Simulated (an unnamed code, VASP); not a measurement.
# Ge: VASP beside the unnamed code

POSCAR

```
Ge
1.0
   -0.0282083000      2.1019966500      2.1134578200
    2.0716247400     -0.0325513900      2.1178009100
    2.0429605600      2.0776755600     -0.0038872100
Ge
1
Direct
    0.0000000000      0.0000000000      0.0000000000
```

INCAR.step1

```
PREC = Accurate
ENCUT = 520
EDIFF = 1E-5
ISMEAR = -1
SIGMA = 0.05
LREAL = False
LASPH = True
NELM = 60
ALGO = Normal
ISIF = 2
LWAVE = True
LCHARG = False
NBANDS = 13
GGA = PE
```

INCAR.step2

```
PREC = Accurate
ENCUT = 520
EDIFF = 1E-7
ISMEAR = -1
SIGMA = 0.05
LREAL = False
LASPH = True
NELM = 60
ALGO = Normal
ISIF = 2
LWAVE = False
LCHARG = False
METAGGA = R2SCAN
LHFCALC = True
AEXX = 0.25
LMIXTAU = True
PRECFOCK = Normal
NBANDS = 13
ISTART = 1
```

Contents of KPOINTS:

```
Automatic mesh
0
Gamma
  6 6 6
```

input.yaml

```yaml
crystal:
  lattice:
    - [-0.0282083, 2.10199665, 2.11345782]
    - [2.07162474, -0.03255139, 2.11780091]
    - [2.04296056, 2.07767556, -0.00388721]
  atoms:
    - { symbol: Ge, position: [0.0, 0.0, 0.0] }
hamiltonian:
  xc: r2scan0
  pseudopotentials: { kind: paw }
kpoints:
  mp_grid: { grid: [6, 6, 6] }
scf:
  occupations: { method: fermi_dirac, width: 0.05 }
  n_extra_bands: 6
output:
  forces: true
  stress: true
  eigenvalues: true
  dos: { projected: true, de: 0.05 }
```

Alike in both runs: functional r2SCAN0; k mesh 6 × 6 × 6; occupations fermi-dirac, width 0.05 eV; no spin polarisation.

```csv
,VASP,unnamed code
version,VASP 6.6.1,unnamed code
potentials or method,"VASP PAW PBE potentials, release 64 (Ge_d)",unnamed-code PAW
plane-wave cutoff (eV),520,500
valence electrons in the cell,14,14
task,single point,projected density of states
```

|  | VASP | unnamed code | unnamed code less VASP |
| --- | --- | --- | --- |
| gap on the k mesh at the Fermi level (eV) | none | none | - |
| pressure (GPa) | 3.0 | 3.7 | +0.63 |
| traceless stress, the component that is largest in VASP (GPa) | -8.54 | -8.54 | +0.002 |

VASP's potentials were made for PBE, not for r2SCAN0. A gap of «none» marks a metal or a gap that the smearing closes.

The k mesh is coarse, so the values compare programs but aren't converged.

Run times:

- unnamed code: 35 s of wall time on 2 threads of an Arm Neoverse V1, started by `dft run input.yaml --threads 2 --pin off --max-ram 5632MiB --backend cpu --events-out ev --progress --plain --runs-dir out`.

Each time is that of a single run on a shared host, so it is rough. A run may also have computed things that aren't shown. The unnamed code was a development build.
